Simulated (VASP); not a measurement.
# ZrH2Cl4 (P-3m1) in VASP: single point with PBE

Aim: the single point of ZrH2Cl4 with PBE.

All numbers are computed with VASP 6.6.1; they aren't measurements. Logs are shortened: lines on timing, memory, paths and dates and some standing lists are left out, and cuts for length are marked.

## Step 1: The cell of the first run

Symmetry: P-3m1, No. 164, trigonal system. Conventional cell: a = 3.253 Å, b = 3.253 Å, c = 15.209 Å, α = 90.00°, β = 90.00°, γ = 120.00°. Zr (site symmetry -3m) has 6 Cl at 2.61 Å and 6 Zr at 3.25 Å within 3.4 Å. Within 2.5 Å of H (site symmetry 3m) lie 3 Cl at 1.88 Å. Cl (site symmetry 3m) has 3 H at 1.88 Å within 2.5 Å. Cl (site symmetry 3m) has 3 Zr at 2.61 Å and 6 Cl at 3.25 Å within 3.4 Å.

## Step 2: Single point, PBE (atoms taken out)

INCAR reads:

```
SYSTEM = ZrH2Cl4
PREC = Accurate
ENCUT = 500
EDIFF = 1E-6
ISMEAR = 0
SIGMA = 0.15
LREAL = .False.
LASPH = .True.
NELM = 120
ALGO = Normal
ISIF = 2
LWAVE = .False.
LCHARG = .True.
GGA = PE
LELF = .True.
LVHAR = .True.
NBANDS = 30
GGA_COMPAT = .False.
```

KPOINTS reads:

```
regular mesh
0
Gamma
  4 4 1
  0 0 0
```

POSCAR reads:

```
ZrH2Cl4
1.0
    3.2525819903      0.0000000000      0.0000000000
   -1.6262909952      2.8168186315      0.0000000000
    0.0000000000      0.0000000000     15.2092882726
Zr H Cl
1 2 4
Direct
    0.0000000000      0.0000000000      0.5000000000
    0.0000000000      0.0000000000      0.8658972942
    0.0000000000      0.0000000000      0.1341027058
    0.3333333333      0.6666666667      0.8651795558
    0.3333333333      0.6666666667      0.3809763588
    0.6666666667      0.3333333333      0.1348204442
    0.6666666667      0.3333333333      0.6190236412
```

Potentials or basis: VASP PAW PBE potentials, release 64 (Zr_sv, H, Cl).

On the command line:

```console
$ cat potpaw_PBE.64/Zr_sv/POTCAR potpaw_PBE.64/H/POTCAR potpaw_PBE.64/Cl/POTCAR > POTCAR
$ mpirun -np 1 vasp_std > vasp.out
```

OUTCAR:

```text
SYSTEM = ZrH2Cl4
   PREC = Accurate
   ENCUT = 500
   EDIFF = 1E-6
   ISMEAR = 0
   LREAL = .False.
   LASPH = .True.
   NELM = 120
   ISIF = 2
   GGA = PE

 ion  position               nearest neighbor table
   1  0.000  0.000  0.500-   5 2.61   7 2.61   7 2.61   5 2.61   7 2.61   5 2.61
   2  0.000  0.000  0.866-
   3  0.000  0.000  0.134-
   4  0.333  0.667  0.865-
   5  0.333  0.667  0.381-   1 2.61   1 2.61   1 2.61
   6  0.667  0.333  0.135-
   7  0.667  0.333  0.619-   1 2.61   1 2.61   1 2.61

  LATTYP: Found a hexagonal cell.
 ALAT       =     3.2525819903
 C/A-ratio  =     4.6760660663

  Lattice vectors:

 A1 = (   3.2525819903,   0.0000000000,   0.0000000000)
 A2 = (  -1.6262909952,   2.8168186315,   0.0000000000)
 A3 = (   0.0000000000,   0.0000000000,  15.2092882726)

Analysis of symmetry for initial positions (statically):
=====================================================================
 Subroutine PRICEL returns:
 Original cell was already a primitive cell.

 Routine SETGRP: Setting up the symmetry group for a
 hexagonal supercell.

 Subroutine GETGRP returns: Found 12 space group operations
 (whereof 12 operations were pure point group operations)
 out of a pool of 24 trial point group operations.

The static configuration has the point symmetry D_3d.

Analysis of symmetry for dynamics (positions and initial velocities):
=====================================================================
 Subroutine PRICEL returns:
 Original cell was already a primitive cell.

 Routine SETGRP: Setting up the symmetry group for a
 hexagonal supercell.

 Subroutine GETGRP returns: Found 12 space group operations
 (whereof 12 operations were pure point group operations)
 out of a pool of 24 trial point group operations.

The dynamic configuration has the point symmetry D_3d.

 Subroutine INISYM returns: Found 12 space group operations
 (whereof 12 operations are pure point group operations),
 and found     1 'primitive' translations

----------------------------------------------------------------------------------------

                                     Primitive cell

  volume of cell :     139.3465
[... 77 lines left out ...]
   NELM   =    120;   NELMIN=  2; NELMDL= -5     # of ELM steps
   EDIFF  = 0.1E-05   stopping-criterion for ELM
   LREAL  =      F    real-space projection
   EDIFFG = 0.1E-04   stopping-criterion for IOM
   NSW    =      0    number of steps for IOM
   IBRION =     -1    ionic relax: 0-MD 1-quasi-New 2-CG
   NFREE  =      0    steps in history (QN), initial steepest desc. (CG)
   ISIF   =      2    stress and relaxation
   ISYM   =      2    0-nonsym 1-usesym 2-fastsym
   POTIM  = 0.5000    time-step for ionic-motion
   TEBEG  =    0.0;   TEEND  =   0.0 temperature during run
   PSTRESS=    0.0 pullay stress
   NELECT =      42.0000    total number of electrons
   NUPDOWN=      -1.0000    fix difference up-down
   EMIN   =  10.00;   EMAX   =-10.00  energy-range for DOS
   EFERMI =   0.00;   METHOD = LEGACY
   ISMEAR =     0;   SIGMA  =   0.15  broadening in eV -4-tet -1-fermi 0-gaus
   EFERMI_NEDOS =   21; number of points for ismear=-14 and -15
   IALGO  =     38    algorithm
   IMIX   =      4    mixing-type and parameters
     AMIX     =   0.40;   BMIX     =  1.00
     AMIX_MAG =   1.60;   BMIX_MAG =  1.00
  volume/ion in A,a.u.               =      19.91       134.34
  Fermi-wavevector in a.u.,A,eV,Ry     =   1.097638  2.074236 16.392433  1.204810
  Thomas-Fermi vector in A             =   2.234002
   LORBIT       =      0    0 simple, 1 ext, 2 COOP (PROOUT), +10 PAW based schemes
   GGA     = PE    functional components
   LHFCALC =     F    Hartree Fock is set to
   AEXX    =    0.0000 exact exchange contribution
   IVDW    =     0    specifies the selected vdW correction
   LEPSILON=     F    determine dielectric tensor
   LRPA    =     F    only Hartree local field effects (RPA)
 non-spin polarized calculation
 Gauss-broadening in eV      SIGMA  =   0.15
  energy-cutoff  :      500.00
  volume of cell :      139.35
 maximum number of plane-waves:      3552
 NGX is ok and might be reduce to    24

 number of electron      41.9999997 magnetization

 Free energy of the ion-electron system (eV)
  ---------------------------------------------------
  ext. energy  EPLUGINS =         0.00000000
  ---------------------------------------------------
  free energy    TOTEN  =       -26.96959354 eV

  energy without entropy =      -26.95220005  energy(sigma->0) =      -26.96089679

 E-fermi :   3.3829     XC(G=0):  -8.4392

 val. band max:        3.2225111506   @ k =   0.2500   0.2500   0.0000
 cond. band min:       3.4606473304   @ k =   0.0000   0.0000   0.0000
 fundamental gap:      0.2381361798
 Fermi energy:         3.3828523778

 k-point     1 :       0.0000    0.0000    0.0000
  band No.  band energies     occupation
      1     -46.2171      2.00000
      2     -24.5058      2.00000
      3     -23.9236      2.00000
      4     -23.9236      2.00000
      5     -14.2542      2.00000
      6     -13.7176      2.00000
[... 121 lines left out ...]
     29       9.7445      0.00000
     30      10.2526      0.00000

------------------------ aborting loop because EDIFF is reached ----------------------------------------

  FORCE on cell =-STRESS in cart. coord.  units (eV):
  Direction    XX          YY          ZZ          XY          YZ          ZX
  --------------------------------------------------------------------------------------
  -------------------------------------------------------------------------------------
  Total       -0.0103200     -0.0103200      0.3409056      0.0000000      0.0000000      0.0000000
  in kB       -0.1186575     -0.1186575      3.9196621      0.0000000      0.0000000      0.0000000
  external PRESSURE =       1.2274491 kB  Pullay stress =       0.0000000 kB

 VOLUME and BASIS-vectors are now :
 -----------------------------------------------------------------------------
  energy-cutoff  :      500.00
  volume of cell :      139.35
      direct lattice vectors                 reciprocal lattice vectors
     3.252581990  0.000000000  0.000000000     0.307448053  0.177505216  0.000000000
    -1.626290995  2.816818631  0.000000000     0.000000000  0.355010432  0.000000000
     0.000000000  0.000000000 15.209288273     0.000000000  0.000000000  0.065749296

 POSITION                                       TOTAL-FORCE (eV/Angst)
 -----------------------------------------------------------------------------------
      0.00000      0.00000      7.60464         0.000000      0.000000      0.000000
      0.00000      0.00000     13.16968         0.000000      0.000000      0.003655
      0.00000      0.00000      2.03961        -0.000000      0.000000     -0.003655
     -0.00000      1.87788     13.15877         0.000000      0.000000      0.008083
     -0.00000      1.87788      5.79438        -0.000000      0.000000     -0.056459
      1.62629      0.93894      2.05052         0.000000     -0.000000     -0.008083
      1.62629      0.93894      9.41491         0.000000     -0.000000      0.056459
 -----------------------------------------------------------------------------------
    total drift:                               -0.000000      0.000000      0.000000

  FREE ENERGIE OF THE ION-ELECTRON SYSTEM (eV)
  ---------------------------------------------------
  free  energy   TOTEN  =       -26.9695935354 eV

  energy  without entropy=      -26.9522000495  energy(sigma->0) =      -26.96089679
```

OSZICAR:

```text
N       E                     dE             d eps       ncg     rms          rms(c)
DAV:   1     0.353663788105E+03    0.35366E+03   -0.19705E+04   240   0.122E+03
DAV:   2     0.392549184663E+01   -0.34974E+03   -0.33806E+03   308   0.295E+02
DAV:   3    -0.262530706175E+02   -0.30179E+02   -0.29882E+02   354   0.871E+01
DAV:   4    -0.276765988557E+02   -0.14235E+01   -0.14143E+01   392   0.152E+01
DAV:   5    -0.277307568068E+02   -0.54158E-01   -0.54157E-01   324   0.203E+00    0.165E+01
DAV:   6    -0.270339043883E+02    0.69685E+00   -0.12833E+00   272   0.622E+00    0.788E+00
DAV:   7    -0.269881512719E+02    0.45753E-01   -0.58106E-01   320   0.353E+00    0.468E+00
DAV:   8    -0.269712982707E+02    0.16853E-01   -0.56351E-02   306   0.116E+00    0.167E+00
DAV:   9    -0.269693144514E+02    0.19838E-02   -0.13994E-02   300   0.690E-01    0.405E-01
DAV:  10    -0.269694665916E+02   -0.15214E-03   -0.24904E-03   306   0.256E-01    0.149E-01
DAV:  11    -0.269695929389E+02   -0.12635E-03   -0.44346E-04   322   0.117E-01    0.102E-01
DAV:  12    -0.269695854179E+02    0.75211E-05   -0.15852E-05   308   0.228E-02    0.554E-02
DAV:  13    -0.269695928177E+02   -0.73998E-05   -0.15306E-05   292   0.239E-02    0.101E-02
DAV:  14    -0.269695935354E+02   -0.71778E-06   -0.26088E-06   246   0.101E-02
   1 F= -.26969594E+02 E0= -.26960897E+02  d E =-.173935E-01
```

It took 35 s on 1 thread of Intel Xeon 8481C, shared host; peak memory 0.24 GiB.

Results:

* Free energy: -26.9696 eV
* Pressure: 0.1 GPa
* Largest force: 0.056 eV/Å
* Band gap on the k mesh: 0.24 eV (least direct gap 0.66 eV)

Forces in eV/Å, atoms in the order of the input:
```
Zr   0.000  0.000  0.000
H    0.000  0.000  0.004
H    0.000  0.000 -0.004
Cl   0.000  0.000  0.008
Cl   0.000  0.000 -0.056
Cl   0.000  0.000 -0.008
Cl   0.000  0.000  0.056
```

Stress tensor (GPa, compression positive):
```
-0.01  0.00  0.00
 0.00 -0.01  0.00
 0.00  0.00  0.39
```

Levels at points of the mesh, in eV from the valence-band top:
```tsv
k point	band 17	band 18	band 19	band 20	band 21	band 22	band 23	band 24	band 25	band 26
(0.00, 0.00, 0.00)	-2.10	-2.10	-2.09	-2.09	-1.02	0.24	0.27	0.89	0.89	2.75
(0.50, 0.00, 0.00)	-2.99	-2.97	-2.97	-2.88	-1.72	2.24	2.24	3.09	3.26	3.86
```

Caveat: the k points lie up to 0.56 Å⁻¹ apart; the cell differs from its parent crystal (atoms taken out); this functional lacks dispersion, which binds layers or chains, so the pressure and a relaxed spacing across them are unreliable. A k mesh can miss the band edges.
